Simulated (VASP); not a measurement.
# Ge2Pd (R-3m) in VASP: relaxation of cell and atoms with PBE

Aim: the relaxation of cell and atoms of Ge2Pd with PBE.

Everything below comes from runs of VASP 6.6.1. Logs are shortened: lines on timing, memory, paths and dates and some standing lists are left out, and cuts for length are marked.

## Step 1: The cell of the first run

Symmetry: R-3m, No. 166, trigonal system. Conventional cell: a = 3.401 Å, b = 3.401 Å, c = 15.408 Å, α = 90.00°, β = 90.00°, γ = 120.00°. Within 3.1 Å of Ge (site symmetry 3m) lie 3 Pd at 2.35 Å. Within 3.1 Å of Pd (site symmetry -3m) lie 6 Ge at 2.35 Å.

## Step 2: Relaxation of cell and atoms, PBE

INCAR

```
  PREC = Accurate
  ENCUT = 630
  EDIFF = 1E-7
  ISMEAR = 0
  SIGMA = 0.1
  LREAL = False
  LASPH = True
  NELM = 120
  ALGO = Normal
  ISIF = 3
  LWAVE = False
  LCHARG = False
  GGA = PE
  IBRION = 2
  NSW = 90
  EDIFFG = -0.04
  GGA_COMPAT = False
  NELMIN = 4
```

KPOINTS

```
Automatic mesh
0
Gamma
  6 6 6
```

POSCAR

```
Ge2Pd
1.0
    1.7004901696      0.9817784572      5.1359153194
   -1.7004901696      0.9817784572      5.1359153194
    0.0000000000     -1.9635569143      5.1359153194
Ge Pd
2 1
Direct
    0.7500000000      0.7500000000      0.7500000000
    0.2500000000      0.2500000000      0.2500000000
    0.0000000000      0.0000000000      0.0000000000
```

Potentials or basis: VASP PAW PBE potentials, release 64 (Ge_d, Pd_sv_GW).

On the command line:

```sh
> cat potpaw_PBE.64/Ge_d/POTCAR potpaw_PBE.64/Pd_sv_GW/POTCAR > POTCAR
> mpirun -np 1 vasp_std > vasp.out
```

OUTCAR:

```text
PREC = Accurate
   ENCUT = 630
   EDIFF = 1E-7
   ISMEAR = 0
   LREAL = False
   LASPH = True
   NELM = 120
   ISIF = 3
   GGA = PE
   IBRION = 2
   NSW = 90
   EDIFFG = -0.04
   NELMIN = 4

 ion  position               nearest neighbor table
   1  0.750  0.750  0.750-   3 2.35   3 2.35   3 2.35
   2  0.250  0.250  0.250-   3 2.35   3 2.35   3 2.35
   3  0.000  0.000  0.000-   1 2.35   2 2.35   1 2.35   1 2.35   2 2.35   2 2.35

  LATTYP: Found a trigonal (rhomboedric) cell.
 ALAT       =     5.4984708714
 COS(alpha) =     0.8087090651

  Lattice vectors:

 A1 = (   1.7004901696,   0.9817784572,   5.1359153194)
 A2 = (  -1.7004901696,   0.9817784572,   5.1359153194)
 A3 = (   0.0000000000,  -1.9635569143,   5.1359153194)

Analysis of symmetry for initial positions (statically):
=====================================================================
 Subroutine PRICEL returns:
 Original cell was already a primitive cell.

 Routine SETGRP: Setting up the symmetry group for a
 trigonal (rhombohedral) supercell.

 Subroutine GETGRP returns: Found 12 space group operations
 (whereof 12 operations were pure point group operations)
 out of a pool of 12 trial point group operations.

The static configuration has the point symmetry D_3d.

Analysis of symmetry for dynamics (positions and initial velocities):
=====================================================================
 Subroutine PRICEL returns:
 Original cell was already a primitive cell.

 Routine SETGRP: Setting up the symmetry group for a
 trigonal (rhombohedral) supercell.

 Subroutine GETGRP returns: Found 12 space group operations
 (whereof 12 operations were pure point group operations)
 out of a pool of 12 trial point group operations.

The dynamic configuration has the point symmetry D_3d.

 Subroutine INISYM returns: Found 12 space group operations
 (whereof 12 operations are pure point group operations),
 and found     1 'primitive' translations

----------------------------------------------------------------------------------------

                                     Primitive cell

  volume of cell :      51.4466

  direct lattice vectors                    reciprocal lattice vectors
     1.700490170  0.981778457  5.135915319     0.294032867  0.169759955  0.064902420
    -1.700490170  0.981778457  5.135915319    -0.294032867  0.169759955  0.064902420
     0.000000000 -1.963556914  5.135915319     0.000000000 -0.339519910  0.064902420

  length of vectors
     5.498470871  5.498470871  5.498470871     0.345667605  0.345667605  0.345667605

  position of ions in fractional coordinates (direct lattice)
     0.750000000  0.750000000  0.750000000
     0.250000000  0.250000000  0.250000000
     0.000000000  0.000000000  0.000000000

  ion indices of the primitive-cell ions
   primitive index   ion index
                 1           1
                 2           2
                 3           3

----------------------------------------------------------------------------------------

 KPOINTS: Automatic mesh

Automatic generation of k-mesh.
 Grid dimensions read from file:
 generate k-points for:    6    6    6

 Generating k-lattice:

  Cartesian coordinates                     Fractional coordinates (reciprocal lattice)
     0.049005478  0.028293326  0.010817070     0.166666667  0.000000000  0.000000000
    -0.049005478  0.028293326  0.010817070     0.000000000  0.166666667  0.000000000
     0.000000000 -0.056586652  0.010817070     0.000000000  0.000000000  0.166666667

  Length of vectors
     0.057611268  0.057611268  0.057611268

  Shift w.r.t. Gamma in fractional coordinates (k-lattice)
     0.000000000  0.000000000  0.000000000

 Subroutine IBZKPT returns following result:
 ===========================================

 Found     32 irreducible k-points:

 Following reciprocal coordinates:
            Coordinates               Weight
  0.000000  0.000000  0.000000      1.000000
  0.166667  0.000000  0.000000      6.000000
  0.333333  0.000000  0.000000      6.000000
  0.500000  0.000000  0.000000      3.000000
  0.166667  0.166667  0.000000      6.000000
  0.333333  0.166667  0.000000     12.000000
[... 16 lines left out ...]
  0.500000  0.500000  0.166667      6.000000
 -0.333333  0.500000  0.166667     12.000000
 [... further k-points ...]
   k-points           NKPTS =     32   k-points in BZ     NKDIM =     32   number of bands    NBANDS=     27
   number of dos      NEDOS =    301   number of ions     NIONS =      3
   total plane-waves  NPLWV = 110592
   dimension x,y,z NGX =    48 NGY =   48 NGZ =   48
   dimension x,y,z NGXF=    96 NGYF=   96 NGZF=   96
   ions per type =               2   1
   NGX,Y,Z   is equivalent  to a cutoff of  14.51, 14.51, 14.51 a.u.
   NGXF,Y,Z  is equivalent  to a cutoff of  29.03, 29.03, 29.03 a.u.
 SYSTEM =  unknown system
   PREC   = accura    normal or accurate (medium, high low for compatibility)
   ISTART =      0    job   : 0-new  1-cont  2-samecut
   ICHARG =      2    charge: 1-file 2-atom 10-const
   ISPIN  =      1    spin polarized calculation?
   LNONCOLLINEAR =      F non collinear calculations
   LSORBIT =      F    spin-orbit coupling
   LASPH  =      T    aspherical Exc in radial PAW
   ENCUT  =  630.0 eV  46.30 Ry    6.80 a.u.  11.25 11.25 11.25*2*pi/ulx,y,z
   NELM   =    120;   NELMIN=  4; NELMDL= -5     # of ELM steps
   EDIFF  = 0.1E-06   stopping-criterion for ELM
   LREAL  =      F    real-space projection
   EDIFFG = -.4E-01   stopping-criterion for IOM
   NSW    =     90    number of steps for IOM
   IBRION =      2    ionic relax: 0-MD 1-quasi-New 2-CG
   NFREE  =      1    steps in history (QN), initial steepest desc. (CG)
   ISIF   =      3    stress and relaxation
   ISYM   =      2    0-nonsym 1-usesym 2-fastsym
   POTIM  = 0.5000    time-step for ionic-motion
   TEBEG  =    0.0;   TEEND  =   0.0 temperature during run
   PSTRESS=    0.0 pullay stress
   NELECT =      46.0000    total number of electrons
   NUPDOWN=      -1.0000    fix difference up-down
   EMIN   =  10.00;   EMAX   =-10.00  energy-range for DOS
   EFERMI =   0.00;   METHOD = LEGACY
   ISMEAR =     0;   SIGMA  =   0.10  broadening in eV -4-tet -1-fermi 0-gaus
   EFERMI_NEDOS =   21; number of points for ismear=-14 and -15
   IALGO  =     38    algorithm
   IMIX   =      4    mixing-type and parameters
     AMIX     =   0.40;   BMIX     =  1.00
     AMIX_MAG =   1.60;   BMIX_MAG =  1.00
  volume/ion in A,a.u.               =      17.15       115.73
  Fermi-wavevector in a.u.,A,eV,Ry     =   1.577158  2.980396 33.843503  2.487427
  Thomas-Fermi vector in A             =   2.677882
   LORBIT       =      0    0 simple, 1 ext, 2 COOP (PROOUT), +10 PAW based schemes
   GGA     = PE    functional components
   LHFCALC =     F    Hartree Fock is set to
   AEXX    =    0.0000 exact exchange contribution
   IVDW    =     0    specifies the selected vdW correction
   LEPSILON=     F    determine dielectric tensor
   LRPA    =     F    only Hartree local field effects (RPA)
 conjugate gradient relaxation of ions
 non-spin polarized calculation
 Gauss-broadening in eV      SIGMA  =   0.10
  energy-cutoff  :      630.00
  volume of cell :       51.45
 maximum number of plane-waves:      1861
 NGX is ok and might be reduce to    48

--------------------------------------- Ionic step        1  -------------------------------------------

 number of electron      46.0000001 magnetization

 Free energy of the ion-electron system (eV)
  ---------------------------------------------------
  ext. energy  EPLUGINS =         0.00000000
  ---------------------------------------------------
  free energy    TOTEN  =       -11.25697681 eV

  energy without entropy =      -11.24361399  energy(sigma->0) =      -11.25029540

------------------------ aborting loop because EDIFF is reached ----------------------------------------

  FORCE on cell =-STRESS in cart. coord.  units (eV):
  Direction    XX          YY          ZZ          XY          YZ          ZX
  --------------------------------------------------------------------------------------
  -------------------------------------------------------------------------------------
  Total       10.6969513     10.6969513      8.9784897      0.0000000      0.0000000     -0.0000000
  in kB      333.1300965    333.1300965    279.6128614      0.0000000      0.0000000     -0.0000000
  external PRESSURE =     315.2910181 kB  Pullay stress =       0.0000000 kB
[... 22 lines left out ...]
  energy  without entropy=      -11.2436139901  energy(sigma->0) =      -11.25029540

--------------------------------------- Ionic step        2  -------------------------------------------

 number of electron      45.9999996 magnetization

 E-fermi :   3.2721     XC(G=0):  -9.6045

 val. band max:        3.2478089982   @ k =  -0.3333   0.5000   0.3333
 cond. band min:       3.2734853005   @ k =   0.5000   0.1667   0.0000
 fundamental gap:      0.0256763023
 Fermi energy:         3.2721053714

 k-point     1 :       0.0000    0.0000    0.0000
  band No.  band energies     occupation
      1     -80.7900      2.00000
      2     -46.5258      2.00000
      3     -46.5238      2.00000
      4     -46.5238      2.00000
      5     -21.5974      2.00000
      6     -21.5974      2.00000
[... 778 lines left out ...]
  FREE ENERGIE OF THE ION-ELECTRON SYSTEM (eV)
  ---------------------------------------------------
  free  energy   TOTEN  =       -12.4604911386 eV

  energy  without entropy=      -12.4427027507  energy(sigma->0) =      -12.45159694

[... ionic steps 4 to 21 ...]

--------------------------------------- Ionic step       22  -------------------------------------------

 number of electron      45.9999993 magnetization

------------------------ aborting loop because EDIFF is reached ----------------------------------------

  FORCE on cell =-STRESS in cart. coord.  units (eV):
  Direction    XX          YY          ZZ          XY          YZ          ZX
  --------------------------------------------------------------------------------------
  -------------------------------------------------------------------------------------
  Total        0.0269665      0.0269665     -0.1212662      0.0000000     -0.0000000      0.0000000
  in kB        0.8277316      0.8277316     -3.7222381      0.0000000     -0.0000000      0.0000000
  external PRESSURE =      -0.6889250 kB  Pullay stress =       0.0000000 kB
[... 59 lines left out ...]
  energy  without entropy=      -12.9214148331  energy(sigma->0) =      -12.92351325

--------------------------------------- Ionic step       24  -------------------------------------------

 number of electron      45.9999990 magnetization

 Free energy of the ion-electron system (eV)
  ---------------------------------------------------
  ext. energy  EPLUGINS =         0.00000000
  ---------------------------------------------------
  free energy    TOTEN  =       -12.92561412 eV

  energy without entropy =      -12.92139226  energy(sigma->0) =      -12.92350319

 E-fermi :   7.7414     XC(G=0): -11.9112

 val. band max:        7.7393702030   @ k =  -0.3333   0.5000   0.3333
 cond. band min:       7.7655812351   @ k =  -0.3333   0.3333   0.3333
 fundamental gap:      0.0262110321
 Fermi energy:         7.7413587313

 k-point     1 :       0.0000    0.0000    0.0000
  band No.  band energies     occupation
      1     -77.1969      2.00000
      2     -43.0700      2.00000
      3     -42.8516      2.00000
      4     -42.8516      2.00000
      5     -17.2913      2.00000
      6     -17.2913      2.00000
[... 741 lines left out ...]
  FREE ENERGIE OF THE ION-ELECTRON SYSTEM (eV)
  ---------------------------------------------------
  free  energy   TOTEN  =       -12.9256141169 eV

  energy  without entropy=      -12.9213922606  energy(sigma->0) =      -12.92350319

 reached required accuracy - stopping structural energy minimisation
```

It took 49 min on 1 thread of Intel Xeon Platinum 8488C (Sapphire Rapids), shared host; peak memory 0.43 GiB.

Results:

| Quantity | Value |
| --- | --- |
| Free energy | -12.9256 eV |
| Relaxed volume | 17.42 Å³/atom |
| Relaxed cell | a = 6.267 Å, b = 6.267 Å, c = 6.267 Å, α = 29.33°, β = 29.33°, γ = 29.33° |
| Space group after relaxing (to 0.1 Å) | R-3m (No. 166) |
| Energy gained by relaxing | 556.2 meV/atom |
| Ionic steps | 24 |
| Pressure after relaxing | -0.1 GPa |
| Largest force after relaxing | 0.007 eV/Å |
| Band gap on the k mesh | zero (bands 23 and 24 overlap by 5.50 eV) |

Forces on the atoms (eV/Å):
```
Ge   0.000  0.000  0.007
Ge   0.000  0.000 -0.007
Pd   0.000  0.000  0.000
```

The path:
| step | energy change (eV) | largest force (eV/Å) | pressure (GPa) | volume (Å³) |
| --- | --- | --- | --- | --- |
| 1 | 0.0000 | 3.7572 | 31.53 | 51.45 |
| 2 | -0.1267 | 0.6812 | -13.26 | 80.87 |
| 3 | -1.2035 | 0.5599 | -2.61 | 63.58 |
| 4 | -1.2073 | 0.6429 | -1.85 | 62.99 |
| 5 | -1.2077 | 0.7017 | -1.25 | 62.58 |
| 6 | -1.2593 | 0.7015 | -1.01 | 61.48 |
| 7 | -1.3947 | 0.5729 | 0.09 | 58.26 |
| 8 | -1.4341 | 0.0558 | 5.90 | 52.16 |
| 9 | -1.4613 | 0.3880 | 2.33 | 55.15 |
| 10 | -1.4669 | 0.3567 | 2.93 | 54.42 |
| 11 | -1.4965 | 0.0504 | -0.36 | 55.50 |
| 12 | -1.4965 | 0.0526 | -0.41 | 55.51 |
| 13 | -1.5040 | 0.0934 | -0.45 | 55.36 |
| 14 | -1.5324 | 0.1728 | -0.62 | 54.86 |
| 15 | -1.6129 | 0.2133 | -1.27 | 53.76 |
| 16 | -1.5987 | 0.6249 | 0.58 | 51.07 |
| 17 | -1.6481 | 0.3762 | -1.02 | 52.79 |
| 18 | -1.6504 | 0.4294 | -0.85 | 52.47 |
| 19 | -1.6578 | 0.3429 | 0.02 | 51.85 |
| 20 | -1.6581 | 0.3030 | 0.37 | 51.65 |
| 21 | -1.6635 | 0.2029 | 0.20 | 51.83 |
| 22 | -1.6685 | 0.0227 | -0.07 | 52.20 |
| 23 | -1.6686 | 0.0022 | -0.10 | 52.26 |
| 24 | -1.6686 | 0.0072 | -0.10 | 52.27 |

Final structure:
```
Ge Pd
1.0
     1.58664    0.91605    5.99365
    -1.58664    0.91605    5.99365
     0.00000   -1.83210    5.99365
Ge Pd
2 1
Direct
  0.77478 0.77478 0.77478
  0.22522 0.22522 0.22522
  0.00000 0.00000 0.00000
```

Caveat: the k points lie up to 0.39 Å⁻¹ apart in the final cell, too coarse for converged energies and pressures of a metal.

The gap in the log of VASP goes by the Fermi energy; the results here count the filled bands.